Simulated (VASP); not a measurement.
Here is a VASP 6.6.1 calculation.

INCAR

```
SYSTEM = Mn
PREC = Accurate
ENCUT = 520
EDIFF = 1E-6
ISMEAR = -1
SIGMA = 0.05
LREAL = .FALSE.
LASPH = .TRUE.
NELM = 150
ALGO = Normal
ISIF = 2
LWAVE = .FALSE.
LCHARG = .TRUE.
ISPIN = 2
MAGMOM = 4
LORBIT = 11
LMAXMIX = 4
GGA = PE
LELF = .TRUE.
LVHAR = .TRUE.
NBANDS = 16
```

File KPOINTS:

```
regular mesh
0
G
  14 14 14
  0 0 0
```

The input POSCAR:

```
Mn
1.0
    2.2723286307      0.0000000000      0.0000000000
    0.0000000000      2.2723286307      0.0000000000
    0.0000000000      0.0000000000      2.2723286307
Mn
1
Direct
    0.0000000000      0.0000000000      0.0000000000
```

Potentials or basis: VASP PAW PBE potentials, release 64 (Mn_pv).

Command:

```sh
$ cat potpaw_PBE.64/Mn_pv/POTCAR > POTCAR
$ mpirun -np 1 vasp_std > vasp.out
```

Problem. Predict the pressure.

Solution. 4.4 GPa.

Problem. What does it give for the site moments?

Solution. Mn +0.43 μB.

Time and hardware: the PBE single point behind this needed 29 s on one MPI rank of Intel Xeon 6975P-C (Granite Rapids). The host was shared with other jobs, which can slow a run.
